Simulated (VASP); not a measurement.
# AlSn: single point with PBE

AlSn:

```
CELL_PARAMETERS angstrom
4.19811 0.00000 0.00000
-2.09905 3.63567 0.00000
0.00000 0.00000 3.30685
ATOMIC_POSITIONS crystal
Sn 0.33333 0.66667 0.50000
Al 0.00000 0.00000 0.00000
```

```yaml
Program: VASP 6.6.1
Task: single point
Functional: PBE
Potentials_or_basis: VASP PAW PBE potentials, release 64 (Sn_d, Al)
Cutoff: 500 eV
k_mesh: 7 × 7 × 8
Occupations: gaussian, width 0.024 eV
Spin: no spin polarisation
```

| Property | Result |
| --- | --- |
| Pressure | 0.2 GPa |
| Band gap on the k mesh | zero (an odd number of electrons rules out a gap without spin polarisation) |

Stress tensor (GPa, compression positive):
```
-0.04  0.00  0.00
 0.00 -0.04  0.00
 0.00  0.00  0.76
```

Levels at points of the mesh, in eV from the Fermi level:
```
           k point  band 4  band 5  band 6  band 7  band 8  band 9  band 10  band 11  band 12  band 13
(0.00, 0.00, 0.00)  -21.23  -21.23  -10.45   -0.22   -0.22    0.70     2.60     3.13     3.13     5.19
(0.00, 0.00, 0.50)  -21.24  -21.18   -7.42   -6.21    2.72    2.72     3.58     3.58     3.77     4.17
```

Run time: 20 s on 1 thread of Intel Xeon 8481C (shared host), peak memory 0.18 GiB.

Caveat: spin-orbit coupling is left out, which moves the levels of the heavy elements.
